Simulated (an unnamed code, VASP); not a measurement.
# Zr5C2: VASP beside the unnamed code

```
Zr C
1.0
     5.61170    0.00000    0.00000
    -2.80585    4.85987    0.00000
     0.00000    0.00000    5.13835
Zr C
5 2
Direct
  0.50000 0.00000 0.00000
  0.00000 0.50000 0.00000
  0.50000 0.50000 0.00000
  0.33333 0.66667 0.50000
  0.66667 0.33333 0.50000
  0.00000 0.00000 0.63138
  0.00000 0.00000 0.36862
```

Alike in both runs: task relaxation of cell and atoms; functional PBE; k mesh 12 × 12 × 8; occupations gaussian, width 0.1 eV; no spin polarisation.

|  | VASP | unnamed code |
| --- | --- | --- |
| version | VASP 6.6.1 | unnamed code |
| potentials or method | VASP PAW PBE potentials, release 64 (Zr_sv, C) | scalar-relativistic, plane waves, PAW |
| plane-wave cutoff (eV) | 600 | 420 |
| valence electrons in the cell | 68 | 68 |

```tsv
	VASP	unnamed code	unnamed code less VASP
gap on the k mesh at the Fermi level, each at its own relaxed structure (eV)	none	none	-
relaxed volume (Å³/atom)	20.03	20.03	-0.001
relaxed length of the cell vector where the two differ most in proportion (Å)	5.125	5.126	+0.0020
```

A gap of «none» marks a metal or a gap that the smearing closes.

Cost of the runs:

|  | VASP | unnamed code |
| --- | --- | --- |
| wall time | not given | 110 s |
| run on | 1 core | 1 thread |
| processor | virtual AMD Turin | AMD EPYC 7R43 (Zen 3) |
| launch command | `mpirun -np 1 vasp_std > vasp.out` | `dft run input.yaml --threads 1 --pin off --max-ram 2560MiB --backend cpu --events-out ev --progress --plain --runs-dir out` |

Each time is that of a single run on a shared host, so it is rough. The unnamed code's time covers its whole relaxation, of 5 steps. The unnamed code was a development build. These times show the scale of the cost.
